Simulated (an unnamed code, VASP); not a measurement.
## One calculation of Ge, two programs

File INCAR:

```
PREC = Accurate ; ENCUT = 520
EDIFF = 1E-7 ; ISMEAR = -1
SIGMA = 0.05 ; LREAL = F
LASPH = T ; NELM = 100
ALGO = Normal ; ISIF = 2
LWAVE = F ; LCHARG = F
GGA = PS ; NBANDS = 66
```

KPOINTS

```
regular mesh
0
Gamma
  8 8 2
```

File POSCAR:

```
Ge
1.0
    4.0557944998      0.0000000000      0.0000000000
   -2.0278972499      3.5124210694      0.0000000000
    0.0000000000      0.0000000000     13.3298412785
Ge
8
Direct
    0.3333333333      0.6666666667      0.1559415700
    0.6666666667      0.3333333333      0.8440584300
    0.6666666667      0.3333333333      0.6559415700
    0.3333333333      0.6666666667      0.3440584300
    0.0000000000      0.0000000000      0.0931488400
    0.0000000000      0.0000000000      0.9068511600
    0.0000000000      0.0000000000      0.5931488400
    0.0000000000      0.0000000000      0.4068511600
```

input.yaml

```yaml
crystal:
  lattice:
    - [4.0557944998, 0.0, 0.0]
    - [-2.0278972499, 3.5124210694, 0.0]
    - [0.0, 0.0, 13.3298412785]
  atoms:
    - { symbol: Ge, position: [0.3333333333, 0.6666666667, 0.15594157] }
    - { symbol: Ge, position: [0.6666666667, 0.3333333333, 0.84405843] }
    - { symbol: Ge, position: [0.6666666667, 0.3333333333, 0.65594157] }
    - { symbol: Ge, position: [0.3333333333, 0.6666666667, 0.34405843] }
    - { symbol: Ge, position: [0.0, 0.0, 0.09314884] }
    - { symbol: Ge, position: [0.0, 0.0, 0.90685116] }
    - { symbol: Ge, position: [0.0, 0.0, 0.59314884] }
    - { symbol: Ge, position: [0.0, 0.0, 0.40685116] }
kpoints:
  mp_grid: { grid: [8, 8, 2] }
scf:
  occupations: { method: fermi_dirac, width: 0.05 }
hamiltonian:
  xc: pbesol
  pseudopotentials: { kind: all_electron, lapw: { basis_error: 0.001 } }
output:
  forces: true
  stress: true
  eigenvalues: true
```

Change from the starting cell: volume scaled by 1.04.

Alike in both runs: task single point; functional PBEsol; k mesh 8 × 8 × 2; occupations fermi-dirac, width 0.05 eV; no spin polarisation.

|  | VASP | unnamed code |
| --- | --- | --- |
| version | VASP 6.6.1 | unnamed code |
| potentials or method | VASP PAW PBE potentials, release 64 (Ge_d), cutoff 520 eV | all-electron LAPW, scalar-relativistic |

The unnamed code gave:

| Item | Value |
| --- | --- |
| gap on the k mesh at the Fermi level (eV) | 0.08 |
| least direct gap on the mesh (eV) | 0.10 |
| pressure (GPa) | -2.4 |
| traceless stress, the component that is largest in VASP (GPa) | -0.20 |
| rms of the force components (eV/Å) | 0.008 |

Question: What did VASP give for the same quantities?

Answer: gap on the k mesh at the Fermi level (eV): 0.08; least direct gap on the mesh (eV): 0.10; pressure (GPa): -2.5; traceless stress, the component that is largest in VASP (GPa): -0.20; rms of the force components (eV/Å): 0.008.

VASP's potentials were made for PBE, not for PBEsol. Atom by atom the forces differ by 0.001 eV/Å (rms over components). The unnamed code ran all-electron here, and VASP with PAW potentials.

Run times:

|  | VASP | unnamed code |
| --- | --- | --- |
| wall time | not given | 41 s |
| run on | 1 core | 4 threads |
| processor | Intel Xeon Platinum 8259CL (Skylake/Cascade Lake) | Arm Neoverse V1 |
| launch command | `mpirun -np 1 vasp_std > vasp.out` | `dft run input.yaml --threads 4 --pin off --max-ram 12288MiB --backend cpu --events-out ev --progress --plain --runs-dir out` |

Each time is that of a single run on a shared host, so it is rough. A run may also have computed things that aren't shown. The unnamed code was a development build. These times show the scale of the cost.
